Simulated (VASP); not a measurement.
# GaN in VASP: single point with r2SCAN

Aim: the single point of GaN with r2SCAN.

All numbers are computed with VASP 6.6.1; they aren't measurements. Logs are shortened: lines on timing, memory, paths and dates and some standing lists are left out, and cuts for length are marked.

### Step 1. The cell of the first run

The cell holds a slab with vacuum, 4 atoms: a = 3.219 Å, b = 5.734 Å, c = 11.014 Å, α = 90.00°, β = 90.00°, γ = 76.79°.

### Step 2. Single point, r2SCAN

POSCAR reads:

```
GaN
1.0
   -3.2192900000      0.0000000000      0.0000000000
   -1.3105620000      5.5817940000      0.0000000000
    0.0000000000      0.0000000000    -11.0136200000
Ga N
2 2
Direct
    0.5194620000      0.9081620000      0.9182110000
    0.2418240000      0.4538530000      0.9494310000
    0.4051850000      0.1925790000      0.8351060000
    0.1208060000      0.7371650000      0.8691090000
```

INCAR.step1 reads:

```
PREC = Accurate ; ENCUT = 580
ISMEAR = -1 ; SIGMA = 0.1
LREAL = False ; LASPH = True
NELM = 120 ; NBANDS = 26
GGA = PE ; ALGO = Normal
EDIFF = 1E-5 ; LWAVE = True
LCHARG = False ; GGA_COMPAT = False
NELMDL = -8
```

INCAR.step2 reads:

```
PREC = Accurate ; ENCUT = 580
EDIFF = 1E-6 ; ISMEAR = -1
SIGMA = 0.1 ; LREAL = False
LASPH = True ; NELM = 120
ALGO = Normal ; ISIF = 2
LWAVE = False ; LCHARG = False
METAGGA = R2SCAN ; LMIXTAU = True
NBANDS = 26 ; ISTART = 1
GGA_COMPAT = False
```

KPOINTS reads:

```
regular mesh
0
Gamma
  6 3 1
```

Potentials or basis: VASP PAW PBE potentials, release 64 (Ga_d, N).

Command:

```bash
cat potpaw_PBE.64/Ga_d/POTCAR potpaw_PBE.64/N/POTCAR > POTCAR
cp INCAR.step1 INCAR
mpirun -np 1 vasp_std > vasp.out
cp INCAR.step2 INCAR
mpirun -np 1 vasp_std > vasp.out
```

OUTCAR:

```text
PREC = Accurate
   ENCUT = 580
   EDIFF = 1E-6
   ISMEAR = -1
   LREAL = False
   LASPH = True
   NELM = 120
   ISIF = 2
   METAGGA = R2SCAN
   ISTART = 1

 ion  position               nearest neighbor table
   1  0.519  0.908  0.918-   3 1.83   4 1.86   4 2.03
   2  0.242  0.454  0.949-   4 1.81   3 1.94
   3  0.405  0.193  0.835-   1 1.83   2 1.94
   4  0.121  0.737  0.869-   2 1.81   1 1.86   1 2.03

  LATTYP: Found a simple monoclinic cell.
 ALAT       =     3.2192900000
 B/A-ratio  =     3.4211332312
 C/A-ratio  =     1.7810091683
 COS(beta)  =    -0.2285763617

  Lattice vectors:

 A1 = (  -3.2192900000,   0.0000000000,   0.0000000000)
 A2 = (   0.0000000000,   0.0000000000, -11.0136200000)
 A3 = (   1.3105620000,  -5.5817940000,   0.0000000000)

Analysis of symmetry for initial positions (statically):
=====================================================================
 Subroutine PRICEL returns:
 Original cell was already a primitive cell.

 Routine SETGRP: Setting up the symmetry group for a
 simple monoclinic supercell.

 Subroutine GETGRP returns: Found  1 space group operations
 (whereof  1 operations were pure point group operations)
 out of a pool of  4 trial point group operations.

The static configuration has the point symmetry C_1 .

Analysis of symmetry for dynamics (positions and initial velocities):
=====================================================================
 Subroutine PRICEL returns:
 Original cell was already a primitive cell.

 Routine SETGRP: Setting up the symmetry group for a
 simple monoclinic supercell.

 Subroutine GETGRP returns: Found  1 space group operations
 (whereof  1 operations were pure point group operations)
 out of a pool of  4 trial point group operations.

The dynamic configuration has the point symmetry C_1 .

 Subroutine INISYM returns: Found  1 space group operations
 (whereof  1 operations are pure point group operations),
 and found     1 'primitive' translations

----------------------------------------------------------------------------------------

                                     Primitive cell

[... 71 lines left out ...]
   ISTART =      1    job   : 0-new  1-cont  2-samecut
   ICHARG =      0    charge: 1-file 2-atom 10-const
   ISPIN  =      1    spin polarized calculation?
   LNONCOLLINEAR =      F non collinear calculations
   LSORBIT =      F    spin-orbit coupling
   LASPH  =      T    aspherical Exc in radial PAW
   ENCUT  =  580.0 eV  42.63 Ry    6.53 a.u.   6.32 11.26 21.63*2*pi/ulx,y,z
   NELM   =    120;   NELMIN=  2; NELMDL=  0     # of ELM steps
   EDIFF  = 0.1E-05   stopping-criterion for ELM
   LREAL  =      F    real-space projection
   EDIFFG = 0.1E-04   stopping-criterion for IOM
   NSW    =      0    number of steps for IOM
   IBRION =     -1    ionic relax: 0-MD 1-quasi-New 2-CG
   NFREE  =      0    steps in history (QN), initial steepest desc. (CG)
   ISIF   =      2    stress and relaxation
   ISYM   =      2    0-nonsym 1-usesym 2-fastsym
   POTIM  = 0.5000    time-step for ionic-motion
   TEBEG  =    0.0;   TEEND  =   0.0 temperature during run
   PSTRESS=    0.0 pullay stress
   NELECT =      36.0000    total number of electrons
   NUPDOWN=      -1.0000    fix difference up-down
   EMIN   =  10.00;   EMAX   =-10.00  energy-range for DOS
   EFERMI =   0.00;   METHOD = LEGACY
   ISMEAR =    -1;   SIGMA  =   0.10  broadening in eV -4-tet -1-fermi 0-gaus
   EFERMI_NEDOS =   21; number of points for ismear=-14 and -15
   IALGO  =     38    algorithm
   IMIX   =      4    mixing-type and parameters
     AMIX     =   0.40;   BMIX     =  1.00
     AMIX_MAG =   1.60;   BMIX_MAG =  1.00
  volume/ion in A,a.u.               =      49.48       333.89
  Fermi-wavevector in a.u.,A,eV,Ry     =   0.927586  1.752884 11.706675  0.860416
  Thomas-Fermi vector in A             =   2.053672
   LORBIT       =      0    0 simple, 1 ext, 2 COOP (PROOUT), +10 PAW based schemes
   METAGGA = R2SCAN    functional components
   LHFCALC =     F    Hartree Fock is set to
   AEXX    =    0.0000 exact exchange contribution
   IVDW    =     0    specifies the selected vdW correction
   LEPSILON=     F    determine dielectric tensor
   LRPA    =     F    only Hartree local field effects (RPA)
 non-spin polarized calculation
  energy-cutoff  :      580.00
  volume of cell :      197.91
 maximum number of plane-waves:      6298
 NGX is ok and might be reduce to    28
   NGX = 13   NGY = 23   NGZ = 43

 number of electron      36.0000001 magnetization

 Free energy of the ion-electron system (eV)
  ---------------------------------------------------
  ext. energy  EPLUGINS =         0.00000000
  ---------------------------------------------------
  free energy    TOTEN  =       -37.18418445 eV

  energy without entropy =      -37.12267463  energy(sigma->0) =      -37.15342954

 E-fermi :  -2.5702     XC(G=0):  -4.2606

 val. band max:       -2.5991549699   @ k =   0.0000   0.3333   0.0000
 cond. band min:      -2.4475202686   @ k =   0.1667  -0.0000   0.0000
 fundamental gap:      0.1516347013
 Fermi energy:        -2.5701872618

 k-point     1 :       0.0000    0.0000    0.0000
  band No.  band energies     occupation
      1     -19.4438      2.00000
      2     -18.5324      2.00000
      3     -17.6309      2.00000
      4     -17.5545      2.00000
      5     -17.5334      2.00000
      6     -17.4823      2.00000
[... 279 lines left out ...]
     25       4.7265      0.00000
     26       5.1248      0.00000

------------------------ aborting loop because EDIFF is reached ----------------------------------------

  FORCE on cell =-STRESS in cart. coord.  units (eV):
  Direction    XX          YY          ZZ          XY          YZ          ZX
  --------------------------------------------------------------------------------------
  -------------------------------------------------------------------------------------
  Total       -1.6413337      4.6197959     -4.5135056     -1.4206046      2.8998848      0.7208021
  in kB      -13.2875057     37.3998085    -36.5393300    -11.5005814     23.4761751      5.8352928
  external PRESSURE =      -4.1423424 kB  Pullay stress =       0.0000000 kB

 VOLUME and BASIS-vectors are now :
 -----------------------------------------------------------------------------
  energy-cutoff  :      580.00
  volume of cell :      197.91
      direct lattice vectors                 reciprocal lattice vectors
    -3.219290000  0.000000000  0.000000000    -0.310627499 -0.072932931  0.000000000
    -1.310562000  5.581794000  0.000000000     0.000000000  0.179153871  0.000000000
     0.000000000  0.000000000-11.013620000     0.000000000  0.000000000 -0.090796668

 POSITION                                       TOTAL-FORCE (eV/Angst)
 -----------------------------------------------------------------------------------
     -2.86250      5.06917    -10.11283        -1.240924     -0.320569      2.584297
     -1.37330      2.53331    -10.45667        -0.074473     -2.367043      2.313881
     -1.55679      1.07494     -9.19754        -0.042109      1.681080     -2.514228
     -1.35501      4.11470     -9.57204         1.357506      1.006532     -2.383949
 -----------------------------------------------------------------------------------
    total drift:                               -0.002734     -0.003552     -0.006333

  FREE ENERGIE OF THE ION-ELECTRON SYSTEM (eV)
  ---------------------------------------------------
  free  energy   TOTEN  =       -37.1841844458 eV

  energy  without entropy=      -37.1226746296  energy(sigma->0) =      -37.15342954
```

It took 8.2 min on 1 thread of Intel Xeon (Emerald Rapids), shared host; peak memory 0.39 GiB.

Results:

```yaml
Free_energy: -37.1842 eV
Largest_force: 3.311 eV/Å
Band_gap_on_the_k_mesh: 0.15 eV (least direct gap 0.35 eV)
```

Forces in eV/Å, atoms in the order of the input:
```
Ga  -1.241 -0.321  2.584
Ga  -0.074 -2.367  2.314
N   -0.042  1.681 -2.514
N    1.358  1.007 -2.384
```

Caveat: there is no dipole correction, which matters where the two faces differ; semilocal functionals underestimate gaps, and a narrow one can read as zero; the PAW data sets were made with another functional, which shifts forces and pressure a little.
